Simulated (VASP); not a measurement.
## C: single point with PBE+D3(BJ)

C, a slab with vacuum:

```
C
1.0
     2.46729    0.00000    0.00000
    -1.23365    2.13674    0.00000
     0.00000    0.00000   27.80307
C
4
Direct
  0.00000 0.00000 0.42984
  0.66667 0.33333 0.42984
  0.00000 0.00000 0.57016
  0.33333 0.66667 0.57016
```

- Program: VASP 6.6.1
- Task: single point
- Functional: PBE
- Dispersion: D3(BJ)
- Potentials or basis: VASP PAW PBE potentials, release 64 (C)
- Cutoff: 520 eV
- k mesh: 15 × 15 × 1
- Occupations: gaussian, width 0.05 eV
- Spin: no spin polarisation
- Dipole correction: yes
- Further INCAR settings: ALGO = Normal; EDIFF = 1e-06; NBANDS = 16; NELMDL = -8

```yaml
Largest_force: 0.031 eV/Å
Band_gap_on_the_k_mesh: zero (filled and empty bands touch)
Dispersion_energy_per_atom: -0.108 eV
Work_function_of_the_upper_face: 4.26 eV
Work_function_of_the_lower_face: 4.26 eV
```

Forces on the atoms (eV/Å):
```
C    0.000  0.000  0.031
C    0.000  0.000  0.025
C    0.000  0.000 -0.031
C    0.000  0.000 -0.025
```

Levels at points of the mesh, in eV from the Fermi level:
```csv
k point,band 4,band 5,band 6,band 7,band 8,band 9,band 10,band 11,band 12,band 13
"(0.00, 0.00, 0.00)",-7.39,-3.04,-3.04,-3.04,-3.04,3.30,3.74,4.29,4.78,4.95
```

It took 110 s on 1 thread of Intel Xeon 8481C, on a shared host, peak memory 0.26 GiB.
